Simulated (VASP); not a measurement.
CsMgBiO3:

```xyz
6
Lattice="3.2305 1.8651 3.7970 -3.2305 1.8651 3.7970 0.0000 -3.7303 3.7970" Properties=species:S:1:pos:R:3 pbc="T T T"
Cs    0.0000    0.0000   10.4488
Mg    0.0000    0.0000    3.4423
Bi    0.0000    0.0000    6.4393
O    -1.5857    0.9155    7.4612
O     0.0000   -1.8310    7.4612
O     1.5857    0.9155    7.4612
```

| Item | Value |
| --- | --- |
| Program | VASP 6.6.1 |
| Task | relaxation of cell and atoms |
| Functional | LDA |
| Potentials or basis | VASP PAW LDA potentials, release 64 (Cs_sv, Mg_sv, Bi_d, O) |
| Cutoff | 840 eV |
| k mesh | 4 × 4 × 4 |
| Occupations | fermi-dirac, width 0.01 eV |
| Spin | no spin polarisation |

At the start: pressure -4.0 GPa; volume 22.88 Å³/atom.

How do energy, volume and symmetry change on relaxing?

Over 32 steps the energy falls by 22.6 meV/atom and the volume is 21.50 Å³/atom (-6.0 %); space group R3m (No. 160, to 0.1 Å) before and after.

The path:
```tsv
step	energy change (eV)	largest force (eV/Å)	pressure (GPa)	volume (Å³)
1	0.0000	0.7974	-3.97	137.27
2	-0.0163	2.0137	3.54	126.29
3	-0.1008	0.5549	-0.40	131.31
4	-0.1138	0.1963	-0.11	129.75
5	-0.1139	0.2259	-0.08	129.57
6	-0.1200	0.1160	0.04	128.81
7	-0.1213	0.1185	0.12	128.24
8	-0.1225	0.1152	-0.14	128.44
9	-0.1227	0.1772	-0.30	128.57
10	-0.1233	0.1612	-0.31	128.52
11	-0.1249	0.1121	-0.27	128.37
12	-0.1271	0.0862	-0.19	128.06
13	-0.1272	0.1907	-0.01	127.45
14	-0.1279	0.1091	-0.10	127.75
15	-0.1294	0.0656	-0.04	127.54
16	-0.1308	0.0874	0.15	126.91
17	-0.1308	0.0658	0.13	127.01
18	-0.1316	0.0539	0.09	127.09
19	-0.1329	0.0469	0.01	127.33
20	-0.1330	0.0670	-0.05	127.44
21	-0.1333	0.0761	0.11	127.38
22	-0.1333	0.0773	0.13	127.37
23	-0.1336	0.0701	0.13	127.47
24	-0.1345	0.0485	0.11	127.78
25	-0.1354	0.0298	0.08	128.39
26	-0.1355	0.0453	0.08	128.65
27	-0.1356	0.0379	-0.01	129.17
28	-0.1357	0.0063	0.01	128.94
29	-0.1357	0.0064	0.02	128.94
30	-0.1357	0.0106	-0.02	128.98
31	-0.1357	0.0076	-0.01	128.98
32	-0.1357	0.0019	0.00	128.98
```

Final structure:
```yaml
crystal:
  lattice:
    - [3.14525, 1.81591, 3.76366]
    - [-3.14525, 1.81591, 3.76366]
    - [0.00000, -3.63182, 3.76366]
  atoms:
    - { symbol: Cs, position: [0.89966, 0.89966, 0.89966] }
    - { symbol: Mg, position: [0.30737, 0.30737, 0.30737] }
    - { symbol: Bi, position: [0.56643, 0.56643, 0.56643] }
    - { symbol: O, position: [0.49687, 0.98259, 0.49687] }
    - { symbol: O, position: [0.49687, 0.49687, 0.98259] }
    - { symbol: O, position: [0.98259, 0.49687, 0.49687] }
```

Cost: the LDA cell relaxation behind this (6 atoms in its input) took 31 min of wall time on one MPI rank of Intel Xeon Platinum 8259CL (Skylake/Cascade Lake). Command: `mpirun -np 1 vasp_std > vasp.out`. The host was shared, so the time is rough.
